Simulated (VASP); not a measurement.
Set up this calculation in VASP 6.6.1, as the native input.

```yaml
Task: single point
Functional: PBE
Dispersion: D3(BJ)
Potentials_or_basis: VASP PAW PBE potentials, release 64 (Si, O)
Cutoff: 600 eV
k_mesh: 6 × 6 × 8
Occupations: gaussian, width 0.05 eV
Spin: no spin polarisation
Dipole_correction: no
Further_INCAR_settings: ALGO = Normal; EDIFF = 1e-06; NBANDS = 25
```

The structure of SiO2 lies in POSCAR:

```
SiO2
1.0
    4.2089905300      0.0000000000      0.0000000000
    0.0000000000      4.2089905300      0.0000000000
    0.0000000000      0.0000000000      2.6837038198
Si O
2 4
Direct
    0.0000000000      0.0000000000      0.0000000000
    0.5000000000      0.5000000000      0.5000000000
    0.3062564778      0.3062564778      0.0000000000
    0.1937435222      0.8062564778      0.5000000000
    0.6937435222      0.6937435222      0.0000000000
    0.8062564778      0.1937435222      0.5000000000
```

These files were run (other wordings do the same):

INCAR

```
ALGO     = Normal         # electronic algorithm
EDIFF    = 1E-6           # SCF threshold, eV
ENCUT    = 600            # plane-wave cutoff, eV
GGA      = PE             # functional
GGA_COMPAT= False        
ISIF     = 2              # what is computed and relaxed
ISMEAR   = 0              # smearing method
IVDW     = 12             # dispersion correction
LASPH    = True           # aspherical terms in the spheres
LCHARG   = True           # write CHGCAR
LELF     = True           # ELF
LREAL    = False          # projectors in reciprocal space
LVHAR    = True         
LWAVE    = False          # write WAVECAR
NBANDS   = 25             # bands
NELM     = 120            # most SCF steps
PREC     = Accurate       # precision mode
SIGMA    = 0.05           # smearing width, eV
```

KPOINTS

```
k-points
0
Gamma
  6 6 8
```

Potentials or basis: VASP PAW PBE potentials, release 64 (Si, O).

Launch:

```sh
$ cat potpaw_PBE.64/Si/POTCAR potpaw_PBE.64/O/POTCAR > POTCAR
$ mpirun -np 1 vasp_std > vasp.out
```

Results of the run:

* Pressure: -1.0 GPa
* Largest force: 0.016 eV/Å
* Band gap on the k mesh: 5.25 eV
* Dispersion energy per atom: -0.235 eV

Caveat: three body term missing.

Wall time 34 s on 1 thread of Intel Xeon 8481C, with other jobs on the host, peak memory 0.22 GiB.
